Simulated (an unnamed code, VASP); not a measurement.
TaN: VASP beside the unnamed code

```
Ta N
1.0
     5.07545    0.00000    0.00000
    -2.53772    4.39547    0.00000
     0.00000    0.00000    3.09534
Ta N
3 3
Direct
  0.00000 0.00000 0.00000
  0.33333 0.66667 0.50000
  0.66667 0.33333 0.50000
  0.50000 0.00000 0.00000
  0.50000 0.50000 0.00000
  0.00000 0.50000 0.00000
```

Alike in both runs: task single point; functional r2SCAN; k mesh 12 × 12 × 18; occupations gaussian, width 0.15 eV; no spin polarisation.

|  | VASP | unnamed code |
| --- | --- | --- |
| version | VASP 6.6.1 | unnamed code |
| potentials or method | VASP PAW PBE potentials, release 64 (Ta_pv, N) | scalar-relativistic, plane waves, PAW |
| plane-wave cutoff (eV) | 520 | 500 |
| valence electrons in the cell | 48 | 54 |

The unnamed code gave:

```
gap on the k mesh at the Fermi level (eV)                     : none
pressure (GPa)                                                : -6.4
traceless stress, the component that is largest in VASP (GPa) : -23.12
```

Problem. Estimate VASP's values.

Solution. gap on the k mesh at the Fermi level (eV): none; pressure (GPa): -4.8; traceless stress, the component that is largest in VASP (GPa): -22.92.

VASP's potentials were made for PBE, not for r2SCAN. A gap of «none» marks a metal or a gap that the smearing closes. With one functional, cell and mesh, what is left measures potentials, basis and numerics. VASP's potentials hold 48 valence electrons a cell and the unnamed code's 54, so a difference there can come from the potentials and not from the codes.

Spin-orbit coupling is off throughout.

How long it took:

- unnamed code: 51 s of wall time on 1 thread of an Arm Neoverse V2, started by `dft run input.yaml --threads 1 --pin off --max-ram 2560MiB --backend cpu --events-out ev --progress --plain --runs-dir out`.

Each time is that of a single run on a host shared with other jobs, which can slow it. A time includes anything else that the run computed. The unnamed code was a development build. These times show the scale of the cost.
